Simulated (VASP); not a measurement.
**GaSb: single point with PBE+D3(BJ)**

GaSb, a slab with vacuum:

```
Ga Sb
1.0
     4.34917    0.00000    0.00000
    -2.17458    3.76649    0.00000
     0.00000    0.00000   28.00000
Ga Sb
1 1
Cartesian
  0.0000 2.5110 14.3526
  2.1746 1.2555 13.6474
```

```yaml
Program: VASP 6.6.1
Task: single point
Functional: PBE
Dispersion: D3(BJ)
Potentials_or_basis: VASP PAW PBE potentials, release 64 (Ga_d, Sb)
Cutoff: 400 eV
k_mesh: 9 × 9 × 1
Occupations: gaussian, width 0.01 eV
Spin: no spin polarisation
```

| Quantity | Value |
| --- | --- |
| Largest force | 0.014 eV/Å |
| Band gap on the k mesh | 0.92 eV |
| Dispersion energy per atom | -0.141 eV |

Forces in eV/Å, atoms in the order of the input:
```
Ga   0.000  0.000  0.014
Sb   0.000  0.000 -0.014
```

Levels at points of the mesh, in eV from the valence-band top:
| k point | band 6 | band 7 | band 8 | band 9 | band 10 | band 11 | band 12 | band 13 |
| --- | --- | --- | --- | --- | --- | --- | --- | --- |
| (0.00, 0.00, 0.00) | -9.93 | -2.51 | 0.00 | 0.00 | 0.92 | 2.94 | 4.22 | 4.22 |

Run time: 94 s on 1 thread of Intel Xeon 8481C (shared host), peak memory 0.39 GiB.

Caveat: spin-orbit coupling is left out, which moves the levels of the heavy elements.
